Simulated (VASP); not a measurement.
# AcP: relaxation of shape and atoms at fixed volume with LDA

Crystal: AcP.

```xyz
2
Lattice="2.1874 1.2629 3.5678 -2.1874 1.2629 3.5678 0.0000 -2.5258 3.5678" Properties=species:S:1:pos:R:3 pbc="T T T"
Ac    0.0000    0.0000    5.3518
P     0.0000    0.0000    0.0000
```

* Program: VASP 6.6.1
* Task: relaxation of shape and atoms at fixed volume
* Functional: LDA
* Potentials or basis: VASP PAW LDA potentials, release 64 (Ac, P)
* Cutoff: 600 eV
* k mesh: 8 × 8 × 8
* Occupations: gaussian, width 0.05 eV
* Spin: no spin polarisation
* Dipole correction: no
* Further INCAR settings: ALGO = Fast; EDIFF = 1e-07; IBRION = 2; EDIFFG = -0.01; NSW = 60; ISIF = 4

The pressure after relaxing is 0.0 GPa and the band gap on the k mesh is zero (bands 8 and 9 overlap by 0.05 eV).

Final structure:
```xyz
2
Lattice="2.1874 1.2629 3.5678 -2.1874 1.2629 3.5678 0.0000 -2.5258 3.5678" Properties=species:S:1:pos:R:3 pbc="T T T"
Ac    0.0000    0.0000    5.3518
P     0.0000    0.0000    0.0000
```

Levels at points of the mesh, in eV from the Fermi level:
```csv
k point,band 6,band 7,band 8,band 9,band 10,band 11
"(0.00, 0.00, 0.00)",0.01,0.01,0.02,1.91,1.91,1.93
"(0.50, 0.00, 0.00)",-3.27,-1.65,-1.65,3.44,4.90,4.91
"(0.50, 0.50, 0.00)",-0.49,-0.12,-0.03,-0.03,4.50,4.92
"(0.50, 0.50, 0.50)",-3.27,-1.66,-1.66,3.45,4.90,4.99
```

Run time: 62 s on 1 thread of Intel(R) Xeon(R) Platinum 8559C (Emerald Rapids), on a shared host, peak memory 0.24 GiB.

Caveat: spin-orbit coupling is left out, which moves the levels of the heavy elements.
